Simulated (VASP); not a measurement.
# SnO in VASP: further runs

The runs below take SnO through single point, with PBE, HSE06.

Program: VASP 6.6.1. These are calculated values, not measurements. Logs are shortened: lines on timing, memory, paths and dates and some standing lists are left out, and cuts for length are marked.

## 1. The cell of the first run

It takes space group R3m (No. 160, trigonal). Conventional cell: a = 3.830 Å, b = 3.830 Å, c = 9.768 Å, α = 90.00°, β = 90.00°, γ = 120.00°. Sn (site symmetry 3m) has 4 O at 2.37 to 2.41 Å within 3.1 Å. Within 3.1 Å of O (site symmetry 3m) lie 4 Sn at 2.37 to 2.41 Å.

## 2. Single point, PBE (strain along [111] +4.1%)

The input, INCAR:

```
SYSTEM = SnO
  PREC = Accurate
  ENCUT = 600
  EDIFF = 1E-6
  ISMEAR = -1
  SIGMA = 0.02
  LREAL = .FALSE.
  LASPH = .TRUE.
  NELM = 120
  ALGO = Normal
  ISIF = 2
  LWAVE = .FALSE.
  LCHARG = .FALSE.
  GGA = PE
  NBANDS = 17
  GGA_COMPAT = .FALSE.
```

The input, KPOINTS:

```
regular mesh
0
G
  8 8 8
  0 0 0
```

The input, POSCAR:

```
SnO
1.0
    0.0743856309      2.7826003485      2.7826003485
    2.7826003485      0.0743856309      2.7826003485
    2.7826003485      2.7826003485      0.0743856309
Sn O
1 1
Direct
    0.0015363566      0.0015363566      0.0015363566
    0.2484636434      0.2484636434      0.2484636434
```

Potentials or basis: VASP PAW PBE potentials, release 64 (Sn_d, O).

Launch:

```bash
$ cat potpaw_PBE.64/Sn_d/POTCAR potpaw_PBE.64/O/POTCAR > POTCAR
$ mpirun -np 1 vasp_std > vasp.out
```

OUTCAR:

```text
SYSTEM = SnO
   PREC = Accurate
   ENCUT = 600
   EDIFF = 1E-6
   ISMEAR = -1
   LREAL = .FALSE.
   LASPH = .TRUE.
   NELM = 120
   ISIF = 2
   GGA = PE

 ion  position               nearest neighbor table
   1  0.002  0.002  0.002-   2 2.37   2 2.37   2 2.37   2 2.41
   2  0.248  0.248  0.248-   1 2.37   1 2.37   1 2.37   1 2.41

  LATTYP: Found a trigonal (rhomboedric) cell.
 ALAT       =     3.9358941323
 COS(alpha) =     0.5265442762

  Lattice vectors:

 A1 = (   0.0743856309,   2.7826003485,   2.7826003485)
 A2 = (   2.7826003485,   0.0743856309,   2.7826003485)
 A3 = (   2.7826003485,   2.7826003485,   0.0743856309)

Analysis of symmetry for initial positions (statically):
=====================================================================
 Subroutine PRICEL returns:
 Original cell was already a primitive cell.

 Routine SETGRP: Setting up the symmetry group for a
 trigonal (rhombohedral) supercell.

 Subroutine GETGRP returns: Found  6 space group operations
 (whereof  6 operations were pure point group operations)
 out of a pool of 12 trial point group operations.

The static configuration has the point symmetry C_3v.

Analysis of symmetry for dynamics (positions and initial velocities):
=====================================================================
 Subroutine PRICEL returns:
 Original cell was already a primitive cell.

 Routine SETGRP: Setting up the symmetry group for a
 trigonal (rhombohedral) supercell.

 Subroutine GETGRP returns: Found  6 space group operations
 (whereof  6 operations were pure point group operations)
 out of a pool of 12 trial point group operations.

The dynamic configuration has the point symmetry C_3v.

 Subroutine INISYM returns: Found  6 space group operations
 (whereof  6 operations are pure point group operations),
 and found     1 'primitive' translations

----------------------------------------------------------------------------------------

                                     Primitive cell

  volume of cell :      41.3631

  direct lattice vectors                    reciprocal lattice vectors
     0.074385631  2.782600348  2.782600348    -0.187058637  0.182188304  0.182188304
     2.782600348  0.074385631  2.782600348     0.182188304 -0.187058637  0.182188304
     2.782600348  2.782600348  0.074385631     0.182188304  0.182188304 -0.187058637

  length of vectors
     3.935894132  3.935894132  3.935894132     0.318396121  0.318396121  0.318396121
[... 78 lines left out ...]
   LASPH  =      T    aspherical Exc in radial PAW
   ENCUT  =  600.0 eV  44.10 Ry    6.64 a.u.   7.86  7.86  7.86*2*pi/ulx,y,z
   NELM   =    120;   NELMIN=  2; NELMDL= -5     # of ELM steps
   EDIFF  = 0.1E-05   stopping-criterion for ELM
   LREAL  =      F    real-space projection
   EDIFFG = 0.1E-04   stopping-criterion for IOM
   NSW    =      0    number of steps for IOM
   IBRION =     -1    ionic relax: 0-MD 1-quasi-New 2-CG
   NFREE  =      0    steps in history (QN), initial steepest desc. (CG)
   ISIF   =      2    stress and relaxation
   ISYM   =      2    0-nonsym 1-usesym 2-fastsym
   POTIM  = 0.5000    time-step for ionic-motion
   TEBEG  =    0.0;   TEEND  =   0.0 temperature during run
   PSTRESS=    0.0 pullay stress
   NELECT =      20.0000    total number of electrons
   NUPDOWN=      -1.0000    fix difference up-down
   EMIN   =  10.00;   EMAX   =-10.00  energy-range for DOS
   EFERMI =   0.00;   METHOD = LEGACY
   ISMEAR =    -1;   SIGMA  =   0.02  broadening in eV -4-tet -1-fermi 0-gaus
   EFERMI_NEDOS =   21; number of points for ismear=-14 and -15
   IALGO  =     38    algorithm
   IMIX   =      4    mixing-type and parameters
     AMIX     =   0.40;   BMIX     =  1.00
     AMIX_MAG =   1.60;   BMIX_MAG =  1.00
  volume/ion in A,a.u.               =      20.68       139.57
  Fermi-wavevector in a.u.,A,eV,Ry     =   1.284933  2.428171 22.463924  1.651052
  Thomas-Fermi vector in A             =   2.417097
   LORBIT       =      0    0 simple, 1 ext, 2 COOP (PROOUT), +10 PAW based schemes
   GGA     = PE    functional components
   LHFCALC =     F    Hartree Fock is set to
   AEXX    =    0.0000 exact exchange contribution
   IVDW    =     0    specifies the selected vdW correction
   LEPSILON=     F    determine dielectric tensor
   LRPA    =     F    only Hartree local field effects (RPA)
 non-spin polarized calculation
  energy-cutoff  :      600.00
  volume of cell :       41.36
 maximum number of plane-waves:      1418
   NGX = 15   NGY = 15   NGZ = 15

 number of electron      20.0000001 magnetization

 Free energy of the ion-electron system (eV)
  ---------------------------------------------------
  ext. energy  EPLUGINS =         0.00000000
  ---------------------------------------------------
  free energy    TOTEN  =       -10.46756062 eV

  energy without entropy =      -10.46722127  energy(sigma->0) =      -10.46739094

 E-fermi :   5.6128     XC(G=0):  -9.4521

 val. band max:        5.6124617285   @ k =  -0.2500   0.5000   0.2500
 cond. band min:       5.8256314948   @ k =  -0.3750  -0.3750   0.1250
 fundamental gap:      0.2131697663
 Fermi energy:         5.6128021145

 k-point     1 :       0.0000    0.0000    0.0000
  band No.  band energies     occupation
      1     -16.0584      2.00000
      2     -16.0503      2.00000
      3     -16.0503      2.00000
      4     -16.0163      2.00000
      5     -16.0163      2.00000
      6     -12.9774      2.00000
[... 457 lines left out ...]
      4     -16.0120      2.00000
      5     -16.0086      2.00000
      6     -12.6050      2.00000
[... 9 lines left out ...]
     16      16.6049      0.00000
     17      18.6337      0.00000

 [... further k-points ...]

------------------------ aborting loop because EDIFF is reached ----------------------------------------

  FORCE on cell =-STRESS in cart. coord.  units (eV):
  Direction    XX          YY          ZZ          XY          YZ          ZX
  --------------------------------------------------------------------------------------
  -------------------------------------------------------------------------------------
  Total       -0.1136310     -0.1136310     -0.1136310      0.1750099      0.1750099      0.1750099
  in kB       -4.4014310     -4.4014310     -4.4014310      6.7789088      6.7789088      6.7789088
  external PRESSURE =      -4.4014310 kB  Pullay stress =       0.0000000 kB

 VOLUME and BASIS-vectors are now :
 -----------------------------------------------------------------------------
  energy-cutoff  :      600.00
  volume of cell :       41.36
      direct lattice vectors                 reciprocal lattice vectors
     0.074385631  2.782600348  2.782600348    -0.187058637  0.182188304  0.182188304
     2.782600348  0.074385631  2.782600348     0.182188304 -0.187058637  0.182188304
     2.782600348  2.782600348  0.074385631     0.182188304  0.182188304 -0.187058637

 POSITION                                       TOTAL-FORCE (eV/Angst)
 -----------------------------------------------------------------------------------
      0.00866      0.00866      0.00866         0.025872      0.025872      0.025872
      1.40123      1.40123      1.40123        -0.025872     -0.025872     -0.025872
 -----------------------------------------------------------------------------------
    total drift:                               -0.000269     -0.000269     -0.000269

  FREE ENERGIE OF THE ION-ELECTRON SYSTEM (eV)
  ---------------------------------------------------
  free  energy   TOTEN  =       -10.4675606192 eV

  energy  without entropy=      -10.4672212677  energy(sigma->0) =      -10.46739094
```

OSZICAR:

```text
N       E                     dE             d eps       ncg     rms          rms(c)
DAV:   1     0.158445736053E+03    0.15845E+03   -0.11255E+04  2270   0.179E+03
DAV:   2     0.435400086015E+01   -0.15409E+03   -0.14671E+03  2379   0.398E+02
DAV:   3    -0.122891426767E+02   -0.16643E+02   -0.16542E+02  2586   0.115E+02
DAV:   4    -0.126869633003E+02   -0.39782E+00   -0.39753E+00  2640   0.191E+01
DAV:   5    -0.126974418277E+02   -0.10479E-01   -0.10478E-01  2954   0.303E+00    0.873E+00
DAV:   6    -0.107989758201E+02    0.18985E+01   -0.14437E+01  3274   0.439E+01    0.552E+00
DAV:   7    -0.104987952376E+02    0.30018E+00   -0.29007E+00  2655   0.884E+00    0.142E+00
DAV:   8    -0.104686781182E+02    0.30117E-01   -0.15411E-01  2312   0.299E+00    0.473E-01
DAV:   9    -0.104672602724E+02    0.14178E-02   -0.13655E-02  2981   0.986E-01    0.146E-01
DAV:  10    -0.104679388253E+02   -0.67855E-03   -0.60812E-03  3214   0.579E-01    0.135E-01
DAV:  11    -0.104675602753E+02    0.37855E-03   -0.28188E-03  3318   0.323E-01    0.226E-02
DAV:  12    -0.104675604301E+02   -0.15479E-06   -0.17074E-04  2393   0.837E-02    0.914E-03
DAV:  13    -0.104675606192E+02   -0.18909E-06   -0.75561E-06  2380   0.210E-02
   1 F= -.10467561E+02 E0= -.10467391E+02  d E =-.339352E-03
```

Run time: 49 s. Hardware: 1 thread of Intel Xeon 8481C, shared host; peak memory 0.21 GiB.

What came out:

```
Free energy            : -10.4676 eV
Pressure               : -0.4 GPa
Largest force          : 0.045 eV/Å
Band gap on the k mesh : zero (bands 10 and 11 overlap by 0.11 eV)
```

Forces in eV/Å, atoms in the order of the input:
```
Sn   0.026  0.026  0.026
O   -0.026 -0.026 -0.026
```

Caveat: the cell differs from its parent crystal (strain along [111] +4.1%); the structure was generated, so it needn't be the stable form of SnO; semilocal functionals underestimate gaps, and a narrow one can read as zero; spin-orbit coupling is left out, which moves the levels of the heavy elements.

## 3. Single point, HSE06 (uniaxial z strain -0.3%)

The input, POSCAR:

```
SnO
1.0
    0.0000000000      2.7082147176      2.6995484305
    2.7082147176      0.0000000000      2.6995484305
    2.7082147176      2.7082147176      0.0000000000
Sn O
1 1
Direct
    0.0000000000      0.0000000000      0.0000000000
    0.2500000000      0.2500000000      0.2500000000
```

The input, INCAR.step1:

```
SYSTEM = SnO
PREC = Accurate
ENCUT = 520
EDIFF = 1E-5
ISMEAR = -1
SIGMA = 0.02
LREAL = .FALSE.
LASPH = .TRUE.
NELM = 100
ALGO = Normal
ISIF = 2
LWAVE = .TRUE.
NBANDS = 17
GGA = PE
KPAR = 4
```

The input, INCAR.step2:

```
SYSTEM = SnO
PREC = Accurate
ENCUT = 520
EDIFF = 1E-6
ISMEAR = -1
SIGMA = 0.02
LREAL = .FALSE.
LASPH = .TRUE.
NELM = 100
ALGO = Normal
ISIF = 2
LWAVE = .FALSE.
LCHARG = .TRUE.
GGA = PE
LHFCALC = .TRUE.
HFSCREEN = 0.2079
PRECFOCK = Normal
LVHAR = .TRUE.
NBANDS = 17
ISTART = 1
KPAR = 4
```

The input, KPOINTS:

```
regular mesh
0
G
  6 6 6
  0 0 0
```

Potentials or basis: VASP PAW PBE potentials, release 64 (Sn_d, O).

Launch:

```bash
$ cat potpaw_PBE.64/Sn_d/POTCAR potpaw_PBE.64/O/POTCAR > POTCAR
$ cp INCAR.step1 INCAR
$ mpirun -np 4 vasp_std > vasp.out
$ cp INCAR.step2 INCAR
$ mpirun -np 4 vasp_std > vasp.out
```

Wall time 30 min (4 MPI ranks of Oxide Virtual Turin-like, shared host); peak memory 0.26 GiB.

The run converged. Its results:

| Item | Value |
| --- | --- |
| Free energy | -12.7417 eV |
| Pressure | 0.6 GPa |
| Band gap on the k mesh | zero (bands 10 and 11 overlap by 0.18 eV) |

Levels at points of the mesh, in eV from the Fermi level:
| k point | band 8 | band 9 | band 10 | band 11 | band 12 | band 13 |
| --- | --- | --- | --- | --- | --- | --- |
| (0.00, 0.00, 0.00) | -4.50 | -4.50 | -4.50 | 5.22 | 5.23 | 5.23 |
| (0.50, 0.00, 0.00) | -4.96 | -4.95 | -2.64 | 2.08 | 5.34 | 5.36 |
| (0.50, 0.50, 0.00) | -5.76 | -5.76 | -0.43 | -0.19 | 5.99 | 6.09 |
| (0.50, 0.00, 0.50) | -5.75 | -5.75 | -0.43 | -0.17 | 5.99 | 6.08 |

Caveat: the cell differs from its parent crystal (uniaxial z strain -0.3%); the structure was generated, so it needn't be the stable form of SnO; the PAW data sets were made with another functional, which shifts forces and pressure a little; spin-orbit coupling is left out, which moves the levels of the heavy elements.

The gap in the log of VASP goes by the Fermi energy; the results here count the filled bands.